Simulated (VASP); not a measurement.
# CoO (Fm-3m) in VASP: single point with PBE

Aim: the single point of CoO with PBE.

Program: VASP 6.6.1. These are calculated values, not measurements. Logs are shortened: lines on timing, memory, paths and dates and some standing lists are left out, and cuts for length are marked.

### Step 1. The cell of the first run

The structure is cubic, space group Fm-3m (No. 225). The conventional cell has a = 4.263 Å, b = 4.263 Å, c = 4.263 Å, α = 90.00°, β = 90.00°, γ = 90.00°. Co (site symmetry m-3m) has 6 O at 2.13 Å within 2.8 Å. Within 2.8 Å of O (site symmetry m-3m) lie 6 Co at 2.13 Å.

### Step 2. Single point, PBE, collinear spin, ferromagnetic start

File INCAR:

```
SYSTEM = CoO
PREC     = Accurate       ! precision mode
ENCUT    = 520            ! plane-wave cutoff, eV
EDIFF    = 1E-7           ! SCF threshold, eV
ISMEAR   = 0              ! smearing method
SIGMA    = 0.15           ! smearing width, eV
LREAL    = .FALSE.        ! projectors in reciprocal space
LASPH    = .TRUE.         ! aspherical terms in the spheres
NELM     = 150            ! most SCF steps
ALGO     = Normal         ! electronic algorithm
ISIF     = 2              ! what is computed and relaxed
LWAVE    = .FALSE.        ! write WAVECAR
LCHARG   = .TRUE.         ! write CHGCAR
ISPIN    = 2              ! spin polarisation
MAGMOM   = 2.73 0.34      ! initial moments
LORBIT   = 11             ! projections on sites
LMAXMIX  = 4              ! l up to which the mixer works
GGA      = PE             ! functional
LELF     = .TRUE.         ! ELF
LVHAR    = .TRUE.       
NBANDS   = 18             ! bands
```

File KPOINTS:

```
Automatic mesh
0
G
  22 22 22
  0 0 0
```

File POSCAR:

```
CoO
1.0
    0.0000000000      2.1315000000      2.1315000000
    2.1315000000      0.0000000000      2.1315000000
    2.1315000000      2.1315000000      0.0000000000
Co O
1 1
Direct
    0.0000000000      0.0000000000      0.0000000000
    0.5000000000      0.5000000000      0.5000000000
```

Potentials or basis: VASP PAW PBE potentials, release 64 (Co, O).

Run with:

```sh
> cat potpaw_PBE.64/Co/POTCAR potpaw_PBE.64/O/POTCAR > POTCAR
> mpirun -np 1 vasp_std > vasp.out
```

OUTCAR:

```text
SYSTEM = CoO
   PREC = Accurate
   ENCUT = 520
   EDIFF = 1E-7
   ISMEAR = 0
   LREAL = .FALSE.
   LASPH = .TRUE.
   NELM = 150
   ISIF = 2
   ISPIN = 2
   LORBIT = 11
   GGA = PE

 ion  position               nearest neighbor table
   1  0.000  0.000  0.000-   2 2.13   2 2.13   2 2.13   2 2.13   2 2.13   2 2.13
   2  0.500  0.500  0.500-   1 2.13   1 2.13   1 2.13   1 2.13   1 2.13   1 2.13

  LATTYP: Found a face centered cubic cell.
 ALAT       =     4.2630000000

  Lattice vectors:

 A1 = (   0.0000000000,   2.1315000000,   2.1315000000)
 A2 = (   2.1315000000,   0.0000000000,   2.1315000000)
 A3 = (   2.1315000000,   2.1315000000,   0.0000000000)

Analysis of symmetry for initial positions (statically):
=====================================================================
 Subroutine PRICEL returns:
 Original cell was already a primitive cell.

 Routine SETGRP: Setting up the symmetry group for a
 face centered cubic supercell.

 Subroutine GETGRP returns: Found 48 space group operations
 (whereof 48 operations were pure point group operations)
 out of a pool of 48 trial point group operations.

The static configuration has the point symmetry O_h .

Analysis of symmetry for dynamics (positions and initial velocities):
=====================================================================
 Subroutine PRICEL returns:
 Original cell was already a primitive cell.

 Routine SETGRP: Setting up the symmetry group for a
 face centered cubic supercell.

 Subroutine GETGRP returns: Found 48 space group operations
 (whereof 48 operations were pure point group operations)
 out of a pool of 48 trial point group operations.

The dynamic configuration has the point symmetry O_h .

Analysis of structural, dynamic, and magnetic symmetry:
=====================================================================
 Subroutine PRICEL returns:
 Original cell was already a primitive cell.

 Routine SETGRP: Setting up the symmetry group for a
 face centered cubic supercell.

 Subroutine GETGRP returns: Found 48 space group operations
 (whereof 48 operations were pure point group operations)
 out of a pool of 48 trial point group operations.

The overall configuration has the point symmetry O_h .

 Subroutine INISYM returns: Found 48 space group operations
 (whereof 48 operations are pure point group operations),
 and found     1 'primitive' translations

----------------------------------------------------------------------------------------

                                     Primitive cell

  volume of cell :      19.3681

  direct lattice vectors                    reciprocal lattice vectors
     0.000000000  2.131500000  2.131500000    -0.234576589  0.234576589  0.234576589
     2.131500000  0.000000000  2.131500000     0.234576589 -0.234576589  0.234576589
     2.131500000  2.131500000  0.000000000     0.234576589  0.234576589 -0.234576589

  length of vectors
     3.014396208  3.014396208  3.014396208     0.406298571  0.406298571  0.406298571

  position of ions in fractional coordinates (direct lattice)
     0.000000000  0.000000000  0.000000000
     0.500000000  0.500000000  0.500000000

  ion indices of the primitive-cell ions
   primitive index   ion index
                 1           1
                 2           2

----------------------------------------------------------------------------------------

 KPOINTS: Automatic mesh

Automatic generation of k-mesh.
 Grid dimensions read from file:
 generate k-points for:   22   22   22

 Generating k-lattice:

  Cartesian coordinates                     Fractional coordinates (reciprocal lattice)
    -0.010662572  0.010662572  0.010662572     0.045454545  0.000000000  0.000000000
     0.010662572 -0.010662572  0.010662572     0.000000000  0.045454545  0.000000000
     0.010662572  0.010662572 -0.010662572     0.000000000  0.000000000  0.045454545

  Length of vectors
     0.018468117  0.018468117  0.018468117

  Shift w.r.t. Gamma in fractional coordinates (k-lattice)
     0.000000000  0.000000000  0.000000000

 Subroutine IBZKPT returns following result:
 ===========================================

 Found    328 irreducible k-points:

 Following reciprocal coordinates:
            Coordinates               Weight
  0.000000  0.000000  0.000000      1.000000
  0.045455  0.000000  0.000000      8.000000
  0.090909  0.000000  0.000000      8.000000
  0.136364  0.000000  0.000000      8.000000
  0.181818  0.000000  0.000000      8.000000
  0.227273  0.000000  0.000000      8.000000
[... 16 lines left out ...]
  0.500000  0.045455  0.000000     24.000000
 -0.454545  0.045455  0.000000     24.000000
 [... further k-points ...]
   k-points           NKPTS =    328   k-points in BZ     NKDIM =    328   number of bands    NBANDS=     18
   number of dos      NEDOS =    301   number of ions     NIONS =      2
   total plane-waves  NPLWV =  13824
   dimension x,y,z NGX =    24 NGY =   24 NGZ =   24
   dimension x,y,z NGXF=    48 NGYF=   48 NGZF=   48
   ions per type =               1   1
   NGX,Y,Z   is equivalent  to a cutoff of  13.24, 13.24, 13.24 a.u.
   NGXF,Y,Z  is equivalent  to a cutoff of  26.47, 26.47, 26.47 a.u.
 SYSTEM =  CoO
   PREC   = accura    normal or accurate (medium, high low for compatibility)
   ISTART =      0    job   : 0-new  1-cont  2-samecut
   ICHARG =      2    charge: 1-file 2-atom 10-const
   ISPIN  =      2    spin polarized calculation?
   LNONCOLLINEAR =      F non collinear calculations
   LSORBIT =      F    spin-orbit coupling
   LASPH  =      T    aspherical Exc in radial PAW
   ENCUT  =  520.0 eV  38.22 Ry    6.18 a.u.   5.60  5.60  5.60*2*pi/ulx,y,z
   NELM   =    150;   NELMIN=  2; NELMDL= -5     # of ELM steps
   EDIFF  = 0.1E-06   stopping-criterion for ELM
   LREAL  =      F    real-space projection
   EDIFFG = 0.1E-05   stopping-criterion for IOM
   NSW    =      0    number of steps for IOM
   IBRION =     -1    ionic relax: 0-MD 1-quasi-New 2-CG
   NFREE  =      0    steps in history (QN), initial steepest desc. (CG)
   ISIF   =      2    stress and relaxation
   ISYM   =      2    0-nonsym 1-usesym 2-fastsym
   POTIM  = 0.5000    time-step for ionic-motion
   TEBEG  =    0.0;   TEEND  =   0.0 temperature during run
   PSTRESS=    0.0 pullay stress
   NELECT =      15.0000    total number of electrons
   NUPDOWN=      -1.0000    fix difference up-down
   EMIN   =  10.00;   EMAX   =-10.00  energy-range for DOS
   EFERMI =   0.00;   METHOD = LEGACY
   ISMEAR =     0;   SIGMA  =   0.15  broadening in eV -4-tet -1-fermi 0-gaus
   EFERMI_NEDOS =   21; number of points for ismear=-14 and -15
   IALGO  =     38    algorithm
   IMIX   =      4    mixing-type and parameters
     AMIX     =   0.40;   BMIX     =  1.00
     AMIX_MAG =   1.60;   BMIX_MAG =  1.00
  volume/ion in A,a.u.               =       9.68        65.35
  Fermi-wavevector in a.u.,A,eV,Ry     =   1.503407  2.841027 30.752334  2.260233
  Thomas-Fermi vector in A             =   2.614521
   LORBIT       =     11    0 simple, 1 ext, 2 COOP (PROOUT), +10 PAW based schemes
   GGA     = PE    functional components
   LHFCALC =     F    Hartree Fock is set to
   AEXX    =    0.0000 exact exchange contribution
   IVDW    =     0    specifies the selected vdW correction
   LEPSILON=     F    determine dielectric tensor
   LRPA    =     F    only Hartree local field effects (RPA)
 spin polarized calculation
 Gauss-broadening in eV      SIGMA  =   0.15
  energy-cutoff  :      520.00
  volume of cell :       19.37
 maximum number of plane-waves:       544
   NGX = 11   NGY = 11   NGZ = 11

 number of electron      15.0000007 magnetization       2.8901887

 Free energy of the ion-electron system (eV)
  ---------------------------------------------------
  ext. energy  EPLUGINS =         0.00000000
  ---------------------------------------------------
  free energy    TOTEN  =       -13.06861383 eV

  energy without entropy =      -13.01914533  energy(sigma->0) =      -13.04387958

 E-fermi :   7.8661     XC(G=0): -12.3952

 val. band max:        7.8625141116   @ k =   0.4091   0.1818   0.0909
 cond. band min:       7.8662474107   @ k =  -0.2727   0.2273   0.0000
 fundamental gap:      0.0037332992
 Fermi energy:         7.8661359103

 spin component 1

 k-point     1 :       0.0000    0.0000    0.0000
  band No.  band energies     occupation
      1     -12.2929      1.00000
      2       4.6231      1.00000
      3       4.6231      1.00000
      4       4.7710      1.00000
      5       4.7710      1.00000
      6       4.7710      1.00000
[... 10 lines left out ...]
     17      29.3015      0.00000
     18      32.7831      0.00000
[... 463 lines left out ...]
 k-point    24 :      -0.4545    0.0455    0.0000
  band No.  band energies     occupation
      1     -11.0742      1.00000
      2      -0.1516      1.00000
      3       1.9155      1.00000
      4       1.9266      1.00000
      5       5.5244      1.00000
      6       5.5251      1.00000
[... 10 lines left out ...]
     17      33.8052      0.00000
     18      35.4051      0.00000

 [... further k-points ...]

 spin component 2

 k-point     1 :       0.0000    0.0000    0.0000
  band No.  band energies     occupation
      1     -11.8000      1.00000
      2       5.3196      1.00000
      3       5.3196      1.00000
      4       5.3196      1.00000
      5       6.7795      1.00000
      6       6.7796      1.00000
[... 10 lines left out ...]
     17      30.2572      0.00000
     18      33.5967      0.00000
[... 463 lines left out ...]
 k-point    24 :      -0.4545    0.0455    0.0000
  band No.  band energies     occupation
      1     -10.5435      1.00000
      2       0.3960      1.00000
      3       3.2602      1.00000
      4       3.2796      1.00000
      5       7.7216      0.91348
      6       7.7374      0.88765
[... 10 lines left out ...]
     17      34.1988      0.00000
     18      35.8559      0.00000

 [... further k-points ...]

------------------------ aborting loop because EDIFF is reached ----------------------------------------

  FORCE on cell =-STRESS in cart. coord.  units (eV):
  Direction    XX          YY          ZZ          XY          YZ          ZX
  --------------------------------------------------------------------------------------
  -------------------------------------------------------------------------------------
  Total       -0.2837341     -0.2837341     -0.2837341      0.0000000      0.0000000      0.0000000
  in kB      -23.4712462    -23.4712462    -23.4712462      0.0000000      0.0000000      0.0000000
  external PRESSURE =     -23.4712462 kB  Pullay stress =       0.0000000 kB

 VOLUME and BASIS-vectors are now :
 -----------------------------------------------------------------------------
  energy-cutoff  :      520.00
  volume of cell :       19.37
      direct lattice vectors                 reciprocal lattice vectors
     0.000000000  2.131500000  2.131500000    -0.234576589  0.234576589  0.234576589
     2.131500000  0.000000000  2.131500000     0.234576589 -0.234576589  0.234576589
     2.131500000  2.131500000  0.000000000     0.234576589  0.234576589 -0.234576589

 POSITION                                       TOTAL-FORCE (eV/Angst)
 -----------------------------------------------------------------------------------
      0.00000      0.00000      0.00000        -0.000000     -0.000000     -0.000000
      2.13150      2.13150      2.13150         0.000000      0.000000      0.000000
 -----------------------------------------------------------------------------------
    total drift:                                0.000000     -0.000000     -0.000000

  FREE ENERGIE OF THE ION-ELECTRON SYSTEM (eV)
  ---------------------------------------------------
  free  energy   TOTEN  =       -13.0686138297 eV

  energy  without entropy=      -13.0191453336  energy(sigma->0) =      -13.04387958

 total charge

# of ion       s       p       d       tot
------------------------------------------
    1        0.293   0.354   7.143   7.790
    2        1.556   3.422   0.000   4.978
--------------------------------------------------
tot          1.849   3.776   7.143  12.768

 magnetization (x)

# of ion       s       p       d       tot
------------------------------------------
    1        0.020   0.018   2.509   2.547
    2        0.028   0.264   0.000   0.292
--------------------------------------------------
tot          0.049   0.281   2.509   2.839
```

Run time: 85 s. Hardware: 1 thread of Intel Xeon 6975P-C (Granite Rapids), shared host; peak memory 0.29 GiB.

Results:

- Free energy: -13.0686 eV
- Pressure: -2.3 GPa
- Net moment: 2.89 μB per cell
- Site moments: Co +2.55; O +0.29 μB
- Valence electrons inside the program's atomic spheres: Co 7.79; O 4.98

Levels at points of the mesh, in eV from the Fermi level:
Spin up:
```csv
k point,band 5,band 6,band 7,band 8,band 9,band 10,band 11,band 12,band 13,band 14
"(0.00, 0.00, 0.00)",-3.10,-3.10,-3.04,-3.04,-3.04,1.00,16.86,18.13,18.13,18.13
"(0.50, 0.00, 0.00)",-2.33,-2.33,-1.78,0.12,0.12,5.08,9.33,13.44,13.44,20.45
"(0.50, 0.50, 0.00)",-3.89,-2.90,-2.40,-2.05,-2.05,5.87,9.82,11.69,15.74,15.74
```
Spin down:
```tsv
k point	band 4	band 5	band 6	band 7	band 8	band 9
(0.00, 0.00, 0.00)	-2.55	-1.09	-1.09	-1.09	0.08	0.08
(0.50, 0.00, 0.00)	-4.60	-0.12	-0.12	0.18	2.70	2.70
(0.50, 0.50, 0.00)	-3.79	-2.20	0.13	0.13	0.55	1.00
```

Caveat: a cell with one magnetic atom can't hold antiferromagnetic order, which such compounds often take; semilocal functionals often make such compounds metallic where correlation or magnetic order opens a gap, which also shifts bond lengths. With open d or f shells a metallic result of PBE can be an artefact of self-interaction; +U or a hybrid may open a gap.
